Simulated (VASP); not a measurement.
CoNiO2: single point with PBE

Crystal: CoNiO2.

```
CELL_PARAMETERS angstrom
3.01433 0.00000 0.00000
0.00000 3.01433 0.00000
0.00000 0.00000 4.22229
ATOMIC_POSITIONS crystal
Co 0.50000 0.50000 0.50000
Ni 0.00000 0.00000 0.00000
O 0.50000 0.50000 0.00000
O 0.00000 0.00000 0.50000
```

| Property | Result |
| --- | --- |
| Program | VASP 6.6.1 |
| Task | single point |
| Functional | PBE |
| Potentials or basis | VASP PAW PBE potentials, release 64 (Co, Ni, O) |
| Cutoff | 520 eV |
| k mesh | 4 × 4 × 3, shifted |
| Occupations | fermi-dirac, width 0.1 eV |
| Spin | no spin polarisation |

| Property | Result |
| --- | --- |
| Pressure | -14.3 GPa |

Stress tensor (GPa, compression positive):
```
-15.59   0.00   0.00
  0.00 -15.59   0.00
  0.00   0.00 -11.67
```

Levels at points of the mesh, in eV from the Fermi level:
| k point | band 12 | band 13 | band 14 | band 15 | band 16 | band 17 | band 18 | band 19 | band 20 | band 21 |
| --- | --- | --- | --- | --- | --- | --- | --- | --- | --- | --- |
| (0.12, 0.12, 0.17) | -1.10 | -0.98 | -0.55 | -0.44 | -0.39 | -0.18 | 0.21 | 3.06 | 7.19 | 10.20 |

Run time: 16 s on 1 thread of AMD EPYC 7R13, on a shared host, peak memory 0.12 GiB.

Caveat: the k points lie up to 0.52 Å⁻¹ apart; an odd number of electrons without spin polarisation forces a metal; a magnetic or distorted state may lie lower; the run has no spin polarisation; semilocal functionals often make such compounds metallic where correlation or magnetic order opens a gap, which also shifts bond lengths. With open d or f shells a metallic result of PBE can be an artefact of self-interaction; +U or a hybrid may open a gap.
